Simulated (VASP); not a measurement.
# WSe2 in VASP: single point with PBEsol+D4

Aim: the single point of WSe2 with PBEsol+D4.

Program: VASP 6.6.1. These are calculated values, not measurements. Logs are shortened: lines on timing, memory, paths and dates and some standing lists are left out, and cuts for length are marked.

## 1. The cell of the first run

The cell holds a sheet with vacuum, 3 atoms: a = 3.250 Å, b = 3.250 Å, c = 30.520 Å, α = 90.00°, β = 90.00°, γ = 120.00°.

## 2. Single point, PBEsol+D4

The input, INCAR:

```
SYSTEM = WSe2
PREC = Accurate
ENCUT = 400
EDIFF = 1E-6
ISMEAR = 0
SIGMA = 0.03
LREAL = .FALSE.
LASPH = .TRUE.
NELM = 120
ALGO = Normal
ISIF = 2
LWAVE = .FALSE.
LCHARG = .FALSE.
LDIPOL = .TRUE.
IDIPOL = 3
DIPOL = 0.5 0.5 0.284
GGA = PS
IVDW = 13
NBANDS = 20
GGA_COMPAT = .FALSE.
NELMDL = -8
```

The input, KPOINTS:

```
regular mesh
0
G
  12 12 1
  0 0 0
```

The input, POSCAR:

```
WSe2
1.0
    3.2499139154      0.0000000000      0.0000000000
   -1.6249569577      2.8145080108      0.0000000000
    0.0000000000      0.0000000000     30.5199999966
Se W
2 1
Direct
    0.6666666667      0.3333333333      0.2294236849
    0.6666666667      0.3333333333      0.3393836546
    0.3333333333      0.6666666667      0.2844036698
```

Potentials or basis: VASP PAW PBE potentials, release 64 (Se, W_sv).

Started as:

```bash
$ cat potpaw_PBE.64/Se/POTCAR potpaw_PBE.64/W_sv/POTCAR > POTCAR
$ mpirun -np 1 vasp_std > vasp.out
```

OUTCAR:

```text
SYSTEM = WSe2
   PREC = Accurate
   ENCUT = 400
   EDIFF = 1E-6
   ISMEAR = 0
   LREAL = .FALSE.
   LASPH = .TRUE.
   NELM = 120
   ISIF = 2
   GGA = PS
   IVDW = 13
   NELMDL = -8

 ion  position               nearest neighbor table
   1  0.667  0.333  0.229-   3 2.52   3 2.52   3 2.52
   2  0.667  0.333  0.339-   3 2.52   3 2.52   3 2.52
   3  0.333  0.667  0.284-   2 2.52   2 2.52   2 2.52   1 2.52   1 2.52   1 2.52

  LATTYP: Found a hexagonal cell.
 ALAT       =     3.2499139154
 C/A-ratio  =     9.3910179750

  Lattice vectors:

 A1 = (   3.2499139154,   0.0000000000,   0.0000000000)
 A2 = (  -1.6249569577,   2.8145080108,   0.0000000000)
 A3 = (   0.0000000000,   0.0000000000,  30.5199999966)

Analysis of symmetry for initial positions (statically):
=====================================================================
 Subroutine PRICEL returns:
 Original cell was already a primitive cell.

 Routine SETGRP: Setting up the symmetry group for a
 hexagonal supercell.

 Subroutine GETGRP returns: Found 12 space group operations
 (whereof  6 operations were pure point group operations)
 out of a pool of 24 trial point group operations.

The static configuration has the point symmetry C_3v.
 The point group associated with its full space group is D_3h.

Analysis of symmetry for dynamics (positions and initial velocities):
=====================================================================
 Subroutine PRICEL returns:
 Original cell was already a primitive cell.

 Routine SETGRP: Setting up the symmetry group for a
 hexagonal supercell.

 Subroutine GETGRP returns: Found 12 space group operations
 (whereof  6 operations were pure point group operations)
 out of a pool of 24 trial point group operations.

The dynamic configuration has the point symmetry C_3v.
 The point group associated with its full space group is D_3h.

 Subroutine INISYM returns: Found 12 space group operations
 (whereof  6 operations are pure point group operations),
 and found     1 'primitive' translations

----------------------------------------------------------------------------------------

                                     Primitive cell

  volume of cell :     279.1637

  direct lattice vectors                    reciprocal lattice vectors
[... 86 lines left out ...]
   NSW    =      0    number of steps for IOM
   IBRION =     -1    ionic relax: 0-MD 1-quasi-New 2-CG
   NFREE  =      0    steps in history (QN), initial steepest desc. (CG)
   ISIF   =      2    stress and relaxation
   ISYM   =      2    0-nonsym 1-usesym 2-fastsym
   POTIM  = 0.5000    time-step for ionic-motion
   TEBEG  =    0.0;   TEEND  =   0.0 temperature during run
   PSTRESS=    0.0 pullay stress
   NELECT =      26.0000    total number of electrons
   NUPDOWN=      -1.0000    fix difference up-down
   EMIN   =  10.00;   EMAX   =-10.00  energy-range for DOS
   EFERMI =   0.00;   METHOD = LEGACY
   ISMEAR =     0;   SIGMA  =   0.03  broadening in eV -4-tet -1-fermi 0-gaus
   EFERMI_NEDOS =   21; number of points for ismear=-14 and -15
   IALGO  =     38    algorithm
   IMIX   =      4    mixing-type and parameters
     AMIX     =   0.40;   BMIX     =  1.00
     AMIX_MAG =   1.60;   BMIX_MAG =  1.00
  volume/ion in A,a.u.               =      93.05       627.96
  Fermi-wavevector in a.u.,A,eV,Ry     =   0.742072  1.402314  7.492341  0.550672
  Thomas-Fermi vector in A             =   1.836864
   LORBIT       =      0    0 simple, 1 ext, 2 COOP (PROOUT), +10 PAW based schemes
   GGA     = PS    functional components
   LHFCALC =     F    Hartree Fock is set to
   AEXX    =    0.0000 exact exchange contribution
   IVDW    =    13    specifies the selected vdW correction
   LEPSILON=     F    determine dielectric tensor
   LRPA    =     F    only Hartree local field effects (RPA)
 non-spin polarized calculation
 Gauss-broadening in eV      SIGMA  =   0.03
  energy-cutoff  :      400.00
  volume of cell :      279.16
 maximum number of plane-waves:      5105
 NGX is ok and might be reduce to    24
   NGX = 11   NGY = 11   NGZ = 99

 dipolmoment           0.000000      0.000000     -0.000017 electrons x Angstroem

 number of electron      26.0000002 magnetization

 dipolmoment           0.000000      0.000000      0.000004 electrons x Angstroem

 Free energy of the ion-electron system (eV)
  ---------------------------------------------------
  ext. energy  EPLUGINS =         0.00000000
  ---------------------------------------------------
  free energy    TOTEN  =       -23.22936496 eV

  energy without entropy =      -23.22936496  energy(sigma->0) =      -23.22936496

 E-fermi :  -2.5358     XC(G=0):  -2.6842

 val. band max:       -2.7365546389   @ k =   0.3333   0.3333   0.0000
 cond. band min:      -1.0737949545   @ k =   0.1667   0.1667   0.0000
 fundamental gap:      1.6627596844
 Fermi energy:        -2.5357522071

 k-point     1 :       0.0000    0.0000    0.0000
  band No.  band energies     occupation
      1     -76.6562      2.00000
      2     -40.9375      2.00000
      3     -40.7656      2.00000
      4     -40.7656      2.00000
      5     -17.7063      2.00000
      6     -16.4053      2.00000
[... 426 lines left out ...]
     19       3.8583      0.00000
     20       5.9830      0.00000

------------------------ aborting loop because EDIFF is reached ----------------------------------------

 vacuum level on the upper side and lower side of the slab       (xc-potential included)        -0.008        -0.009

  DFT-D4 for vdW energy calculation

  Edisp (eV):   -0.58293

  FORCE on cell =-STRESS in cart. coord.  units (eV):
  Direction    XX          YY          ZZ          XY          YZ          ZX
  --------------------------------------------------------------------------------------
  -------------------------------------------------------------------------------------
  Total       0.13004     0.13004     0.18891     0.00000    -0.00000     0.00000
  in kB       0.74630     0.74630     1.08422     0.00000    -0.00000     0.00000
  external pressure =        0.86 kB  Pullay stress =        0.00 kB

 VOLUME and BASIS-vectors are now :
 -----------------------------------------------------------------------------
  energy-cutoff  :      400.00
  volume of cell :      279.16
      direct lattice vectors                 reciprocal lattice vectors
     3.249913915  0.000000000  0.000000000     0.307700458  0.177650942  0.000000000
    -1.624956958  2.814508011  0.000000000     0.000000000  0.355301884  0.000000000
     0.000000000  0.000000000 30.519999997     0.000000000  0.000000000  0.032765400

 POSITION                                       TOTAL-FORCE (eV/Angst)
 -----------------------------------------------------------------------------------
      1.62496      0.93817      7.00201         0.000000      0.000000     -0.061856
      1.62496      0.93817     10.35799         0.000000      0.000000      0.061856
     -0.00000      1.87634      8.68000        -0.000000      0.000000      0.000000
 -----------------------------------------------------------------------------------
    total drift:                                0.000000     -0.000000      0.000193

  FREE ENERGIE OF THE ION-ELECTRON SYSTEM (eV)
  ---------------------------------------------------
  free  energy   TOTEN  =       -23.8122994382 eV

  energy  without entropy=      -23.8122994382  energy(sigma->0) =      -23.81229944

 vacuum level on the upper side and lower side of the slab         2.372         2.372
```

Run time: 1.8 min. Hardware: 1 thread of Intel Xeon 8481C, shared host; peak memory 0.36 GiB.

Results:

```yaml
Free_energy: -23.8123 eV
Largest_force: 0.062 eV/Å
Band_gap_on_the_k_mesh: 1.66 eV (least direct gap 1.77 eV)
Dispersion_energy_per_atom: -0.194 eV
```

Forces in eV/Å, atoms in the order of the input:
```
Se   0.000  0.000 -0.062
Se   0.000  0.000  0.062
W    0.000  0.000  0.000
```

Levels at points of the mesh, in eV from the valence-band top:
```tsv
k point	band 11	band 12	band 13	band 14	band 15	band 16
(0.00, 0.00, 0.00)	-1.13	-1.13	-0.48	3.12	3.12	3.31
(0.50, 0.00, 0.00)	-2.24	-1.04	-0.79	2.61	2.90	3.78
```

Caveat: the PAW data sets were made with another functional, which shifts forces and pressure a little; spin-orbit coupling is left out, which moves the levels of the heavy elements.
